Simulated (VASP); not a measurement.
# W (Im-3m) in VASP: single point with PBE

Aim: the single point of W with PBE.

All numbers are computed with VASP 6.6.1; they aren't measurements. Logs are shortened: lines on timing, memory, paths and dates and some standing lists are left out, and cuts for length are marked.

## (1) The cell of the first run

The structure is cubic, space group Im-3m (No. 229). The conventional cell has a = 3.184 Å, b = 3.184 Å, c = 3.184 Å, α = 90.00°, β = 90.00°, γ = 90.00°. Within 3.6 Å of W (site symmetry m-3m) lie 14 W at 2.76 to 3.18 Å.

## (2) Single point, PBE

INCAR

```
  ALGO = Normal
  EDIFF = 1E-6
  ENCUT = 500
  GGA = PE
  GGA_COMPAT = False
  ISIF = 2
  ISMEAR = 0
  LASPH = True
  LCHARG = False
  LREAL = False
  LWAVE = False
  NBANDS = 13
  NELM = 120
  PREC = Accurate
  SIGMA = 0.1
```

KPOINTS

```
k-points
0
Gamma
  18 18 18
```

POSCAR

```
W
1.0
   -1.5918580615      1.5918580615      1.5918580615
    1.5918580615     -1.5918580615      1.5918580615
    1.5918580615      1.5918580615     -1.5918580615
W
1
Direct
    0.0000000000      0.0000000000      0.0000000000
```

Potentials or basis: VASP PAW PBE potentials, release 64 (W_sv).

Launch:

```bash
$ cat potpaw_PBE.64/W_sv/POTCAR > POTCAR
$ mpirun -np 1 vasp_std > vasp.out
```

OUTCAR:

```text
EDIFF = 1E-6
   ENCUT = 500
   GGA = PE
   ISIF = 2
   ISMEAR = 0
   LASPH = True
   LREAL = False
   NELM = 120
   PREC = Accurate

 ion  position               nearest neighbor table
   1  0.000  0.000  0.000-

  LATTYP: Found a body centered cubic cell.
 ALAT       =     3.1837161230

  Lattice vectors:

 A1 = (  -1.5918580615,   1.5918580615,   1.5918580615)
 A2 = (   1.5918580615,  -1.5918580615,   1.5918580615)
 A3 = (   1.5918580615,   1.5918580615,  -1.5918580615)

Analysis of symmetry for initial positions (statically):
=====================================================================
 Subroutine PRICEL returns:
 Original cell was already a primitive cell.

 Routine SETGRP: Setting up the symmetry group for a
 body centered cubic supercell.

 Subroutine GETGRP returns: Found 48 space group operations
 (whereof 48 operations were pure point group operations)
 out of a pool of 48 trial point group operations.

The static configuration has the point symmetry O_h .

Analysis of symmetry for dynamics (positions and initial velocities):
=====================================================================
 Subroutine PRICEL returns:
 Original cell was already a primitive cell.

 Routine SETGRP: Setting up the symmetry group for a
 body centered cubic supercell.

 Subroutine GETGRP returns: Found 48 space group operations
 (whereof 48 operations were pure point group operations)
 out of a pool of 48 trial point group operations.

The dynamic configuration has the point symmetry O_h .

 Subroutine INISYM returns: Found 48 space group operations
 (whereof 48 operations are pure point group operations),
 and found     1 'primitive' translations

----------------------------------------------------------------------------------------

                                     Primitive cell

  volume of cell :      16.1352

  direct lattice vectors                    reciprocal lattice vectors
    -1.591858061  1.591858061  1.591858061     0.000000000  0.314098356  0.314098356
     1.591858061 -1.591858061  1.591858061     0.314098356  0.000000000  0.314098356
     1.591858061  1.591858061 -1.591858061     0.314098356  0.314098356  0.000000000

  length of vectors
     2.757179041  2.757179041  2.757179041     0.444202155  0.444202155  0.444202155

  position of ions in fractional coordinates (direct lattice)
     0.000000000  0.000000000  0.000000000

  ion indices of the primitive-cell ions
   primitive index   ion index
                 1           1

----------------------------------------------------------------------------------------

 KPOINTS: k-points

Automatic generation of k-mesh.
 Grid dimensions read from file:
 generate k-points for:   18   18   18

 Generating k-lattice:

  Cartesian coordinates                     Fractional coordinates (reciprocal lattice)
     0.000000000  0.017449909  0.017449909     0.055555556  0.000000000  0.000000000
     0.017449909  0.000000000  0.017449909     0.000000000  0.055555556  0.000000000
     0.017449909  0.017449909  0.000000000     0.000000000  0.000000000  0.055555556

  Length of vectors
     0.024677897  0.024677897  0.024677897

  Shift w.r.t. Gamma in fractional coordinates (k-lattice)
     0.000000000  0.000000000  0.000000000

 Subroutine IBZKPT returns following result:
 ===========================================

 Found    195 irreducible k-points:

 Following reciprocal coordinates:
            Coordinates               Weight
  0.000000  0.000000  0.000000      1.000000
  0.055556  0.000000  0.000000     12.000000
  0.111111  0.000000  0.000000     12.000000
  0.166667  0.000000  0.000000     12.000000
  0.222222  0.000000  0.000000     12.000000
  0.277778  0.000000  0.000000     12.000000
[... 16 lines left out ...]
  0.333333  0.111111 -0.000000     48.000000
  0.388889  0.111111  0.000000     48.000000
 [... further k-points ...]
   k-points           NKPTS =    195   k-points in BZ     NKDIM =    195   number of bands    NBANDS=     13
   number of dos      NEDOS =    301   number of ions     NIONS =      1
   total plane-waves  NPLWV =   8000
   dimension x,y,z NGX =    20 NGY =   20 NGZ =   20
   dimension x,y,z NGXF=    40 NGYF=   40 NGZF=   40
   ions per type =               1
   NGX,Y,Z   is equivalent  to a cutoff of  12.06, 12.06, 12.06 a.u.
   NGXF,Y,Z  is equivalent  to a cutoff of  24.12, 24.12, 24.12 a.u.
 SYSTEM =  unknown system
   PREC   = accura    normal or accurate (medium, high low for compatibility)
   ISTART =      0    job   : 0-new  1-cont  2-samecut
   ICHARG =      2    charge: 1-file 2-atom 10-const
   ISPIN  =      1    spin polarized calculation?
   LNONCOLLINEAR =      F non collinear calculations
   LSORBIT =      F    spin-orbit coupling
   LASPH  =      T    aspherical Exc in radial PAW
   ENCUT  =  500.0 eV  36.75 Ry    6.06 a.u.   5.03  5.03  5.03*2*pi/ulx,y,z
   NELM   =    120;   NELMIN=  2; NELMDL= -5     # of ELM steps
   EDIFF  = 0.1E-05   stopping-criterion for ELM
   LREAL  =      F    real-space projection
   EDIFFG = 0.1E-04   stopping-criterion for IOM
   NSW    =      0    number of steps for IOM
   IBRION =     -1    ionic relax: 0-MD 1-quasi-New 2-CG
   NFREE  =      0    steps in history (QN), initial steepest desc. (CG)
   ISIF   =      2    stress and relaxation
   ISYM   =      2    0-nonsym 1-usesym 2-fastsym
   POTIM  = 0.5000    time-step for ionic-motion
   TEBEG  =    0.0;   TEEND  =   0.0 temperature during run
   PSTRESS=    0.0 pullay stress
   NELECT =      14.0000    total number of electrons
   NUPDOWN=      -1.0000    fix difference up-down
   EMIN   =  10.00;   EMAX   =-10.00  energy-range for DOS
   EFERMI =   0.00;   METHOD = LEGACY
   ISMEAR =     0;   SIGMA  =   0.10  broadening in eV -4-tet -1-fermi 0-gaus
   EFERMI_NEDOS =   21; number of points for ismear=-14 and -15
   IALGO  =     38    algorithm
   IMIX   =      4    mixing-type and parameters
     AMIX     =   0.40;   BMIX     =  1.00
     AMIX_MAG =   1.60;   BMIX_MAG =  1.00
  volume/ion in A,a.u.               =      16.14       108.89
  Fermi-wavevector in a.u.,A,eV,Ry     =   1.561444  2.950702 33.172479  2.438108
  Thomas-Fermi vector in A             =   2.664509
   LORBIT       =      0    0 simple, 1 ext, 2 COOP (PROOUT), +10 PAW based schemes
   GGA     = PE    functional components
   LHFCALC =     F    Hartree Fock is set to
   AEXX    =    0.0000 exact exchange contribution
   IVDW    =     0    specifies the selected vdW correction
   LEPSILON=     F    determine dielectric tensor
   LRPA    =     F    only Hartree local field effects (RPA)
 non-spin polarized calculation
 Gauss-broadening in eV      SIGMA  =   0.10
  energy-cutoff  :      500.00
  volume of cell :       16.14
 maximum number of plane-waves:       420
   NGX =  9   NGY =  9   NGZ =  9

 number of electron      14.0000000 magnetization

 Free energy of the ion-electron system (eV)
  ---------------------------------------------------
  ext. energy  EPLUGINS =         0.00000000
  ---------------------------------------------------
  free energy    TOTEN  =       -12.95107999 eV

  energy without entropy =      -12.94750700  energy(sigma->0) =      -12.94929350

 E-fermi :  11.1874     XC(G=0): -13.5400

 val. band max:       11.1832961803   @ k =  -0.2778   0.3333   0.2222
 cond. band min:      11.1995623992   @ k =   0.5000   0.5000   0.2222
 fundamental gap:      0.0162662189
 Fermi energy:        11.1874328324

 k-point     1 :       0.0000    0.0000    0.0000
  band No.  band energies     occupation
      1     -63.0132      2.00000
      2     -26.6011      2.00000
      3     -26.6011      2.00000
      4     -26.6011      2.00000
      5       1.6497      2.00000
      6       9.9916      2.00000
      7       9.9916      2.00000
      8       9.9916      2.00000
      9      13.4104      0.00000
     10      13.4104      0.00000
     11      25.6647      0.00000
     12      25.6647      0.00000
     13      25.6647      0.00000

 k-point     2 :       0.0556    0.0000    0.0000
  band No.  band energies     occupation
      1     -63.0096      2.00000
      2     -26.6407      2.00000
      3     -26.6135      2.00000
      4     -26.6013      2.00000
      5       1.7964      2.00000
      6       9.9023      2.00000
      7       9.9718      2.00000
      8      10.1325      2.00000
      9      13.2668      0.00000
     10      13.4113      0.00000
     11      25.7901      0.00000
     12      25.9146      0.00000
     13      26.0227      0.00000

 k-point     3 :       0.1111    0.0000    0.0000
  band No.  band energies     occupation
      1     -62.9989      2.00000
      2     -26.7534      2.00000
      3     -26.6490      2.00000
      4     -26.6018      2.00000
      5       2.2207      2.00000
      6       9.6556      2.00000
      7       9.8859      2.00000
      8      10.5511      2.00000
      9      12.9584      0.00000
     10      13.4209      0.00000
     11      26.1032      0.00000
     12      26.6414      0.00000
     13      26.9346      0.00000
[... 305 lines left out ...]
 k-point    23 :       0.3333    0.1111   -0.0000
  band No.  band energies     occupation
      1     -62.8995      2.00000
      2     -27.6572      2.00000
      3     -26.9885      2.00000
      4     -26.6597      2.00000
      5       5.4474      2.00000
      6       7.9935      2.00000
      7       9.8630      2.00000
      8      13.0950      0.00000
      9      14.2491      0.00000
     10      16.4439      0.00000
     11      22.9930      0.00000
     12      24.4132      0.00000
     13      28.7473      0.00000

 k-point    24 :       0.3889    0.1111    0.0000
  band No.  band energies     occupation
      1     -62.8892      2.00000
      2     -27.7406      2.00000
      3     -27.0299      2.00000
      4     -26.6610      2.00000
      5       5.4550      2.00000
      6       7.8546      2.00000
      7      10.5750      2.00000
      8      13.1764      0.00000
      9      14.4706      0.00000
     10      17.4635      0.00000
     11      21.8627      0.00000
     12      23.6646      0.00000
     13      27.7455      0.00000

 [... further k-points ...]
[... 5 lines left out ...]
  --------------------------------------------------------------------------------------
  -------------------------------------------------------------------------------------
  Total        0.0433484      0.0433484      0.0433484     -0.0000000      0.0000000     -0.0000000
  in kB        4.3043802      4.3043802      4.3043802     -0.0000000      0.0000000     -0.0000000
  external PRESSURE =       4.3043802 kB  Pullay stress =       0.0000000 kB

 VOLUME and BASIS-vectors are now :
 -----------------------------------------------------------------------------
  energy-cutoff  :      500.00
  volume of cell :       16.14
      direct lattice vectors                 reciprocal lattice vectors
    -1.591858061  1.591858061  1.591858061     0.000000000  0.314098356  0.314098356
     1.591858061 -1.591858061  1.591858061     0.314098356  0.000000000  0.314098356
     1.591858061  1.591858061 -1.591858061     0.314098356  0.314098356  0.000000000

 POSITION                                       TOTAL-FORCE (eV/Angst)
 -----------------------------------------------------------------------------------
      0.00000      0.00000      0.00000        -0.000000     -0.000000     -0.000000
 -----------------------------------------------------------------------------------
    total drift:                                0.000000     -0.000000      0.000000

  FREE ENERGIE OF THE ION-ELECTRON SYSTEM (eV)
  ---------------------------------------------------
  free  energy   TOTEN  =       -12.9510799912 eV

  energy  without entropy=      -12.9475070015  energy(sigma->0) =      -12.94929350
```

Wall time 15 s (1 thread of Intel Xeon 8481C, shared host); peak memory 0.15 GiB.

Results:

* Free energy: -12.9511 eV
* Pressure: 0.4 GPa
* Band gap on the k mesh: zero (bands 7 and 8 overlap by 6.24 eV)

Caveat: spin-orbit coupling is left out, which moves the levels of the heavy elements.
